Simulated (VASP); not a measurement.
# AlTc12 in VASP: further runs

The runs below take AlTc12 through single point, with PBE.

Everything below comes from runs of VASP 6.6.1. Logs are shortened: lines on timing, memory, paths and dates and some standing lists are left out, and cuts for length are marked.

### Step 1. The cell of the first run

The cell holds a slab with vacuum, 13 atoms: a = 5.480 Å, b = 5.480 Å, c = 15.395 Å, α = 90.00°, β = 90.00°, γ = 60.00°.

### Step 2. Single point, PBE

File INCAR:

```
SYSTEM = AlTc12
PREC = Accurate
ENCUT = 520
EDIFF = 1E-6
ISMEAR = 0
SIGMA = 0.1
LREAL = .FALSE.
LASPH = .TRUE.
NELM = 80
ALGO = Normal
ISIF = 2
LWAVE = .FALSE.
LCHARG = .TRUE.
GGA = PE
LELF = .TRUE.
LVHAR = .TRUE.
NBANDS = 92
```

File KPOINTS:

```
regular mesh
0
G
  4 4 1
  0 0 0
```

File POSCAR:

```
AlTc12
1.0
    5.4800000000      0.0000000000      0.0000000000
    2.7400000000      4.7458190000      0.0000000000
    0.0000000000      0.0000000000     15.3949600000
Tc Al
12 1
Direct
    0.0000000000      0.0000000000      0.0649563234
    0.5000000000      0.0000000000      0.0649563234
   -0.0000000527      0.5000001054      0.0649563234
    0.4999999473      0.5000001054      0.0649563234
   -0.1667189100      0.3334589878      0.1993788227
    0.3335058638      0.3329134550      0.2021051695
   -0.1671829395      0.8336377767      0.2021151728
    0.3333330976      0.8334487683      0.2022334582
   -0.0064647110      0.0112305168      0.3420809797
    0.4991518221     -0.0006755420      0.3398808441
   -0.0053231604      0.4948477808      0.3422131009
    0.5110155591      0.4937331154      0.3420926719
    0.1679660354      0.6682401921      0.4694214210
```

Potentials or basis: VASP PAW PBE potentials, release 64 (Tc_pv, Al).

On the command line:

```bash
cat potpaw_PBE.64/Tc_pv/POTCAR potpaw_PBE.64/Al/POTCAR > POTCAR
mpirun -np 1 vasp_std > vasp.out
```

OUTCAR:

```text
SYSTEM = AlTc12
   PREC = Accurate
   ENCUT = 520
   EDIFF = 1E-6
   ISMEAR = 0
   LREAL = .FALSE.
   LASPH = .TRUE.
   NELM = 80
   ISIF = 2
   GGA = PE

 ion  position               nearest neighbor table
   1  0.000  0.000  0.065-   5 2.61   7 2.64   8 2.64   4 2.74   3 2.74   2 2.74   2 2.74   3 2.74
                             4 2.74
   2  0.500  0.000  0.065-   7 2.64   6 2.64   8 2.64   3 2.74   4 2.74   1 2.74   1 2.74   4 2.74
                             3 2.74
   3  1.000  0.500  0.065-   5 2.60   6 2.64   7 2.64   2 2.74   1 2.74   4 2.74   4 2.74   1 2.74
                             2 2.74
   4  0.500  0.500  0.065-   5 2.60   6 2.64   8 2.64   1 2.74   2 2.74   3 2.74   3 2.74   2 2.74
                             1 2.74
   5  0.833  0.333  0.199-   3 2.60   4 2.60   1 2.61   9 2.68  12 2.68  11 2.68   7 2.74   6 2.74
                             8 2.74   8 2.74   6 2.74   7 2.74
   6  0.334  0.333  0.202-   2 2.64   3 2.64   4 2.64  10 2.65  12 2.69  11 2.69   7 2.74   8 2.74
                             5 2.74   5 2.74   8 2.74   7 2.74
   7  0.833  0.834  0.202-   2 2.64   1 2.64   3 2.64  10 2.65   9 2.69  11 2.69   6 2.74   8 2.74
                             5 2.74   5 2.74   8 2.74   6 2.74
   8  0.333  0.833  0.202-   2 2.64  10 2.64   1 2.64   4 2.64  12 2.69   9 2.69   6 2.74   7 2.74
                             5 2.74   5 2.74   7 2.74   6 2.74
   9  0.994  0.011  0.342-  13 2.55  12 2.64  11 2.65   5 2.68   7 2.69   8 2.69  10 2.74  10 2.74
                            11 2.83  12 2.84
  10  0.499  0.999  0.340-   8 2.64   6 2.65   7 2.65  12 2.74   9 2.74  11 2.74  11 2.74   9 2.74
                            12 2.74
  11  0.995  0.495  0.342-  13 2.56   9 2.65  12 2.65   5 2.68   7 2.69   6 2.69  10 2.74  10 2.74
                            12 2.83   9 2.83
  12  0.511  0.494  0.342-  13 2.55   9 2.64  11 2.65   5 2.68   6 2.69   8 2.69  10 2.74  10 2.74
                            11 2.83   9 2.84
  13  0.168  0.668  0.469-   9 2.55  12 2.55  11 2.56

  LATTYP: Found a hexagonal cell.
 ALAT       =     5.4799998158
 C/A-ratio  =     2.8092993645

  Lattice vectors:

 A1 = (  -2.7400000000,  -4.7458190000,   0.0000000000)
 A2 = (   5.4800000000,   0.0000000000,   0.0000000000)
 A3 = (   0.0000000000,   0.0000000000,  15.3949600000)

Analysis of symmetry for initial positions (statically):
=====================================================================
 Subroutine PRICEL returns:
 Original cell was already a primitive cell.

 Routine SETGRP: Setting up the symmetry group for a
 hexagonal supercell.

 Subroutine GETGRP returns: Found  1 space group operations
 (whereof  1 operations were pure point group operations)
[... 139 lines left out ...]
   EFERMI_NEDOS =   21; number of points for ismear=-14 and -15
   IALGO  =     38    algorithm
   IMIX   =      4    mixing-type and parameters
     AMIX     =   0.40;   BMIX     =  1.00
     AMIX_MAG =   1.60;   BMIX_MAG =  1.00
  volume/ion in A,a.u.               =      30.80       207.84
  Fermi-wavevector in a.u.,A,eV,Ry     =   1.203327  2.273959 19.701190  1.447997
  Thomas-Fermi vector in A             =   2.339084
   LORBIT       =      0    0 simple, 1 ext, 2 COOP (PROOUT), +10 PAW based schemes
   GGA     = PE    functional components
   LHFCALC =     F    Hartree Fock is set to
   AEXX    =    0.0000 exact exchange contribution
   IVDW    =     0    specifies the selected vdW correction
   LEPSILON=     F    determine dielectric tensor
   LRPA    =     F    only Hartree local field effects (RPA)
 non-spin polarized calculation
 Gauss-broadening in eV      SIGMA  =   0.10
  energy-cutoff  :      520.00
  volume of cell :      400.38
 maximum number of plane-waves:     10804
 NGX is ok and might be reduce to    42

 number of electron     159.0000030 magnetization

 Free energy of the ion-electron system (eV)
  ---------------------------------------------------
  ext. energy  EPLUGINS =         0.00000000
  ---------------------------------------------------
  free energy    TOTEN  =      -120.05734177 eV

  energy without entropy =     -119.99178682  energy(sigma->0) =     -120.02456429

 E-fermi :   3.5827     XC(G=0):  -7.6656

 val. band max:        3.5680974230   @ k =   0.5000   0.2500   0.0000
 cond. band min:       3.6904373507   @ k =   0.0000   0.0000   0.0000
 fundamental gap:      0.1223399277
 Fermi energy:         3.5826677057

 k-point     1 :       0.0000    0.0000    0.0000
  band No.  band energies     occupation
      1     -35.9111      2.00000
      2     -35.8775      2.00000
      3     -35.8775      2.00000
      4     -35.8706      2.00000
      5     -35.8279      2.00000
      6     -35.8174      2.00000
[... 929 lines left out ...]
     90       4.8893      0.00000
     91       5.1582      0.00000
 [bands above 91 left out]

------------------------ aborting loop because EDIFF is reached ----------------------------------------

  FORCE on cell =-STRESS in cart. coord.  units (eV):
  Direction    XX          YY          ZZ          XY          YZ          ZX
  --------------------------------------------------------------------------------------
  -------------------------------------------------------------------------------------
  Total       -5.3882014     -5.3396017     -0.8236030     -0.0410512      0.0092874      0.0468889
  in kB      -21.5617549    -21.3672754     -3.2957800     -0.1642730      0.0371651      0.1876334
  external PRESSURE =     -15.4082701 kB  Pullay stress =       0.0000000 kB

 VOLUME and BASIS-vectors are now :
 -----------------------------------------------------------------------------
  energy-cutoff  :      520.00
  volume of cell :      400.38
      direct lattice vectors                 reciprocal lattice vectors
     5.480000000  0.000000000  0.000000000     0.182481752 -0.105355893  0.000000000
     2.740000000  4.745819000  0.000000000     0.000000000  0.210711787  0.000000000
     0.000000000  0.000000000 15.394960000     0.000000000  0.000000000  0.064956323

 POSITION                                       TOTAL-FORCE (eV/Angst)
 -----------------------------------------------------------------------------------
      0.00000      0.00000      1.00000        -0.002174     -0.039616     -0.016998
      2.74000      0.00000      1.00000        -0.004009     -0.001384      0.202951
      6.85000      2.37291      1.00000         0.026299      0.016788     -0.015926
      4.11000      2.37291      1.00000        -0.036674      0.019918     -0.017823
      5.48006      1.58254      3.06943         0.007339      0.002457     -0.017052
      2.73980      1.57995      3.11140        -0.006253      0.004847      0.003276
      6.84800      3.95629      3.11156        -0.000034     -0.008850      0.001599
      4.11031      3.95540      3.11338        -0.001628     -0.000798     -0.014119
      5.47534      0.05330      5.26632         0.011295      0.002606     -0.031815
      5.47350      4.74261      5.23245         0.009087      0.004115     -0.034372
      6.80671      2.34846      5.26836         0.000213     -0.000244     -0.029333
      4.15319      2.34317      5.26650         0.008859      0.007089     -0.032868
      2.75143      3.17135      7.22672        -0.012321     -0.006927      0.002479
 -----------------------------------------------------------------------------------
    total drift:                                0.000134      0.000084     -0.001235

  FREE ENERGIE OF THE ION-ELECTRON SYSTEM (eV)
  ---------------------------------------------------
  free  energy   TOTEN  =      -120.0573417684 eV

  energy  without entropy=     -119.9917868188  energy(sigma->0) =     -120.02456429
```

Wall time 23 min (1 thread of AMD EPYC 7R43 (Zen 3), shared host); peak memory 0.58 GiB.

Results:

```
Free energy            : -120.0573 eV
Largest force          : 0.203 eV/Å
Band gap on the k mesh : zero (an odd number of electrons rules out a gap without spin polarisation)
```

Forces in eV/Å, atoms in the order of the input:
```
Tc  -0.002 -0.040 -0.017
Tc  -0.004 -0.001  0.203
Tc   0.026  0.017 -0.016
Tc  -0.037  0.020 -0.018
Tc   0.007  0.002 -0.017
Tc  -0.006  0.005  0.003
Tc   0.000 -0.009  0.002
Tc  -0.002 -0.001 -0.014
Tc   0.011  0.003 -0.032
Tc   0.009  0.004 -0.034
Tc   0.000  0.000 -0.029
Tc   0.009  0.007 -0.033
Al  -0.012 -0.007  0.002
```

Levels at points of the mesh, in eV from the Fermi level:
```
           k point  band 80  band 81  band 82  band 83  band 84  band 85
(0.00, 0.00, 0.00)     0.54     0.55     0.78     0.78     1.29     1.66
(0.50, 0.00, 0.00)    -0.31    -0.28    -0.14     0.37     0.41     0.44
(0.50, 0.50, 0.00)    -0.31    -0.28    -0.14     0.36     0.41     0.44
(0.00, 0.50, 0.00)    -0.31    -0.28    -0.14     0.37     0.41     0.44
```

Caveat: there is no dipole correction, which matters where the two faces differ.

### Step 3. Single point, PBE

File INCAR:

```
SYSTEM = AlTc12
PREC = Accurate ; ENCUT = 520
EDIFF = 1E-6 ; ISMEAR = 0
SIGMA = 0.1 ; LREAL = .FALSE.
LASPH = .TRUE. ; NELM = 60
ALGO = Normal ; ISIF = 2
LWAVE = .FALSE. ; LCHARG = .FALSE.
GGA = PE ; NBANDS = 92
```

File KPOINTS:

```
Automatic mesh
0
G
  4 4 1
  0 0 0
```

File POSCAR:

```
AlTc12
1.0
    5.4800000000      0.0000000000      0.0000000000
    2.7400000000      4.7458190000      0.0000000000
    0.0000000000      0.0000000000     15.3949600000
Tc Al
12 1
Direct
    0.0000000000      0.0000000000      0.0649563234
    0.5000000000      0.0000000000      0.0649563234
   -0.0000000527      0.5000001054      0.0649563234
    0.4999999473      0.5000001054      0.0649563234
   -0.1666668497      0.3334486629      0.2022334582
    0.3328171132      0.3336376714      0.2021151728
   -0.1664940836      0.8329133496      0.2021051695
    0.3332811427      0.8334588824      0.1993788227
    0.0110155064     -0.0062667792      0.3420926719
    0.4946767869     -0.0051521139      0.3422131009
   -0.0008482306      0.4993245634      0.3398808441
    0.4935353417      0.5112304114      0.3420809797
    0.6679660880      0.1682400867      0.4694214210
```

Potentials or basis: VASP PAW PBE potentials, release 64 (Tc_pv, Al).

On the command line:

```bash
cat potpaw_PBE.64/Tc_pv/POTCAR potpaw_PBE.64/Al/POTCAR > POTCAR
mpirun -np 1 vasp_std > vasp.out
```

OUTCAR:

```text
SYSTEM = AlTc12
   PREC = Accurate
   ENCUT = 520
   EDIFF = 1E-6
   ISMEAR = 0
   LREAL = .FALSE.
   LASPH = .TRUE.
   NELM = 60
   ISIF = 2
   GGA = PE

 ion  position               nearest neighbor table
   1  0.000  0.000  0.065-   8 2.60   7 2.64   5 2.64   4 2.74   3 2.74   2 2.74   2 2.74   3 2.74
                             4 2.74
   2  0.500  0.000  0.065-   8 2.60   7 2.64   6 2.64   3 2.74   4 2.74   1 2.74   1 2.74   4 2.74
                             3 2.74
   3  1.000  0.500  0.065-   6 2.64   7 2.64   5 2.64   2 2.74   1 2.74   4 2.74   4 2.74   1 2.74
                             2 2.74
   4  0.500  0.500  0.065-   8 2.61   6 2.64   5 2.64   1 2.74   2 2.74   3 2.74   3 2.74   2 2.74
                             1 2.74
   5  0.833  0.333  0.202-   3 2.64  11 2.64   4 2.64   1 2.64   9 2.69  12 2.69   7 2.74   6 2.74
                             8 2.74   8 2.74   6 2.74   7 2.74
   6  0.333  0.334  0.202-   3 2.64   4 2.64   2 2.64  11 2.65  12 2.69  10 2.69   7 2.74   5 2.74
                             8 2.74   8 2.74   5 2.74   7 2.74
   7  0.834  0.833  0.202-   3 2.64   2 2.64   1 2.64  11 2.65   9 2.69  10 2.69   6 2.74   5 2.74
                             8 2.74   8 2.74   5 2.74   6 2.74
[... 1155 lines left out ...]
  Direction    XX          YY          ZZ          XY          YZ          ZX
  --------------------------------------------------------------------------------------
  -------------------------------------------------------------------------------------
  Total       -5.3934324     -5.3447894     -0.8183454     -0.0406088      0.0094033      0.0475926
  in kB      -21.5826876    -21.3880350     -3.2747407     -0.1625026      0.0376288      0.1904493
  external PRESSURE =     -15.4151544 kB  Pullay stress =       0.0000000 kB

 VOLUME and BASIS-vectors are now :
 -----------------------------------------------------------------------------
  energy-cutoff  :      520.00
  volume of cell :      400.38
      direct lattice vectors                 reciprocal lattice vectors
     5.480000000  0.000000000  0.000000000     0.182481752 -0.105355893  0.000000000
     2.740000000  4.745819000  0.000000000     0.000000000  0.210711787  0.000000000
     0.000000000  0.000000000 15.394960000     0.000000000  0.000000000  0.064956323

 POSITION                                       TOTAL-FORCE (eV/Angst)
 -----------------------------------------------------------------------------------
      0.00000      0.00000      1.00000        -0.036634      0.019888     -0.017826
      2.74000      0.00000      1.00000         0.026224      0.016690     -0.015894
      6.85000      2.37291      1.00000        -0.004089     -0.001322      0.202992
      4.11000      2.37291      1.00000        -0.002136     -0.039524     -0.017045
      5.48031      1.58249      3.11338        -0.001560     -0.000860     -0.013835
      2.73800      1.58338      3.11156        -0.000046     -0.008877      0.001583
      6.84979      3.95286      3.11140        -0.006176      0.004892      0.003378
      4.11006      3.95544      3.06943         0.007346      0.002480     -0.017130
      2.78319      4.71608      5.26650         0.008731      0.007080     -0.032969
      5.43671      4.72137      5.26836         0.000075     -0.000362     -0.029461
      6.84350      2.36970      5.23245         0.008987      0.004188     -0.034435
      4.10534      2.42621      5.26632         0.011328      0.002689     -0.031866
      4.12143      0.79844      7.22672        -0.012049     -0.006962      0.002507
 -----------------------------------------------------------------------------------
    total drift:                                0.000248      0.000070     -0.000313

  FREE ENERGIE OF THE ION-ELECTRON SYSTEM (eV)
  ---------------------------------------------------
  free  energy   TOTEN  =      -120.0573427234 eV

  energy  without entropy=     -119.9917897220  energy(sigma->0) =     -120.02456622
```

OSZICAR:

```text
N       E                     dE             d eps       ncg     rms          rms(c)
DAV:   1     0.206979211080E+04    0.20698E+04   -0.94372E+04  2304   0.161E+03
DAV:   2    -0.293092480691E+02   -0.20991E+04   -0.20489E+04  1960   0.463E+02
DAV:   3    -0.126162539979E+03   -0.96853E+02   -0.92859E+02  2712   0.972E+01
[... 19 lines left out ...]
DAV:  23    -0.120057332192E+03   -0.10533E-03   -0.71421E-05  2176   0.363E-02    0.971E-03
DAV:  24    -0.120057337760E+03   -0.55680E-05   -0.12976E-05  2048   0.199E-02    0.676E-03
DAV:  25    -0.120057340774E+03   -0.30139E-05   -0.56823E-06  1552   0.129E-02    0.355E-03
DAV:  26    -0.120057342451E+03   -0.16777E-05   -0.26479E-06  1448   0.767E-03    0.308E-03
DAV:  27    -0.120057342723E+03   -0.27205E-06   -0.72345E-07  1216   0.559E-03
   1 F= -.12005734E+03 E0= -.12002457E+03  d E =-.655530E-01
```

stdout:

```text
POSCAR found type information on POSCAR TcAl
 POSCAR found :  2 types and      13 ions
 scaLAPACK will be used
 LDA part: xc-table for (Slater+PW92), standard interpolation
 POSCAR, INCAR and KPOINTS ok, starting setup
 FFT: planning ... GRIDC
 FFT: planning ... GRID_SOFT
 FFT: planning ... GRID
 WAVECAR not read
 entering main loop
```

Run time: 24 min. Hardware: 1 thread of Intel Xeon Platinum 8259CL at 2.50GHz (Skylake/Cascade Lake), shared host; peak memory 0.62 GiB.

What came out:

* Free energy: -120.0573 eV
* Largest force: 0.203 eV/Å
* Band gap on the k mesh: zero (an odd number of electrons rules out a gap without spin polarisation)

Forces on the atoms (eV/Å):
```
Tc  -0.037  0.020 -0.018
Tc   0.026  0.017 -0.016
Tc  -0.004 -0.001  0.203
Tc  -0.002 -0.040 -0.017
Tc  -0.002 -0.001 -0.014
Tc   0.000 -0.009  0.002
Tc  -0.006  0.005  0.003
Tc   0.007  0.002 -0.017
Tc   0.009  0.007 -0.033
Tc   0.000  0.000 -0.029
Tc   0.009  0.004 -0.034
Tc   0.011  0.003 -0.032
Al  -0.012 -0.007  0.003
```

Levels at points of the mesh, in eV from the Fermi level:
| k point | band 79 | band 80 | band 81 | band 82 | band 83 | band 84 | band 85 | band 86 |
| --- | --- | --- | --- | --- | --- | --- | --- | --- |
| (0.00, 0.00, 0.00) | 0.42 | 0.54 | 0.55 | 0.78 | 0.78 | 1.29 | 1.66 | 1.72 |
| (0.50, 0.00, 0.00) | -0.34 | -0.31 | -0.28 | -0.14 | 0.37 | 0.41 | 0.44 | 0.64 |
| (0.50, 0.50, 0.00) | -0.34 | -0.31 | -0.28 | -0.14 | 0.36 | 0.41 | 0.44 | 0.64 |
| (0.00, 0.50, 0.00) | -0.34 | -0.31 | -0.28 | -0.14 | 0.37 | 0.41 | 0.44 | 0.64 |

Caveat: there is no dipole correction, which matters where the two faces differ.

### Step 4. Single point, PBE

File INCAR:

```
ALGO     = Normal         # electronic algorithm
EDIFF    = 1E-6           # SCF threshold, eV
ENCUT    = 520            # plane-wave cutoff, eV
GGA      = PE             # functional
ISIF     = 2              # what is computed and relaxed
ISMEAR   = 0              # smearing method
LASPH    = True           # aspherical terms in the spheres
LCHARG   = True           # write CHGCAR
LELF     = True           # ELF
LREAL    = False          # projectors in reciprocal space
LVHAR    = True         
LWAVE    = False          # write WAVECAR
NBANDS   = 92             # bands
NELM     = 100            # most SCF steps
PREC     = Accurate       # precision mode
SIGMA    = 0.1            # smearing width, eV
```

File KPOINTS:

```
k-points
0
Gamma
  4 4 1
```

File POSCAR:

```
AlTc12
1.0
    5.4800000000      0.0000000000      0.0000000000
    2.7400000000      4.7458190000      0.0000000000
    0.0000000000      0.0000000000     15.3949600000
Tc Al
12 1
Direct
    0.0000000000      0.0000000000      0.0649563000
    0.5000000000      0.0000000000      0.0649563000
    0.0000000000      0.5000000000      0.0649563000
    0.5000000000      0.5000000000      0.0649563000
   -0.1667188841      0.3334589379      0.1993788036
    0.3335059330      0.3329134281      0.2021051903
   -0.1671828405      0.8336377341      0.2021152007
    0.3333331448      0.8334487743      0.2022334866
   -0.0064645979      0.0112304401      0.3420810103
    0.4991517571     -0.0006754698      0.3398808224
   -0.0053231435      0.4948478592      0.3422130780
    0.5110154959      0.4937331473      0.3420926513
    0.1679659931      0.6682401113      0.4694214144
```

On the command line:

```bash
cat potpaw_PBE.64/Tc_pv/POTCAR potpaw_PBE.64/Al/POTCAR > POTCAR
mpirun -np 1 vasp_std > vasp.out
```

It took 19 min on 1 thread of AMD EPYC (Zen 4), shared host; peak memory 0.6 GiB.

It converged, with:

```yaml
Free_energy: -120.0573 eV
Largest_force: 0.203 eV/Å
Band_gap_on_the_k_mesh: zero (an odd number of electrons rules out a gap without spin polarisation)
```

Forces in eV/Å, atoms in the order of the input:
```
Tc  -0.002 -0.040 -0.017
Tc  -0.004 -0.001  0.203
Tc   0.026  0.017 -0.016
Tc  -0.037  0.020 -0.018
Tc   0.007  0.002 -0.017
Tc  -0.006  0.005  0.003
Tc   0.000 -0.009  0.002
Tc  -0.002 -0.001 -0.014
Tc   0.011  0.003 -0.032
Tc   0.009  0.004 -0.034
Tc   0.000  0.000 -0.029
Tc   0.009  0.007 -0.033
Al  -0.012 -0.007  0.002
```

Levels at points of the mesh, in eV from the Fermi level:
```
           k point  band 78  band 79  band 80  band 81  band 82  band 83  band 84  band 85  band 86  band 87
(0.00, 0.00, 0.00)     0.39     0.42     0.54     0.55     0.78     0.78     1.29     1.66     1.72     1.72
(0.50, 0.00, 0.00)    -0.38    -0.34    -0.31    -0.28    -0.14     0.37     0.41     0.44     0.64     0.70
(0.50, 0.50, 0.00)    -0.37    -0.34    -0.31    -0.28    -0.14     0.36     0.41     0.44     0.64     0.70
(0.00, 0.50, 0.00)    -0.38    -0.34    -0.31    -0.28    -0.14     0.37     0.41     0.44     0.64     0.70
```

Caveat: there is no dipole correction, which matters where the two faces differ.

The gap in the log of VASP goes by the Fermi energy; the results here count the filled bands.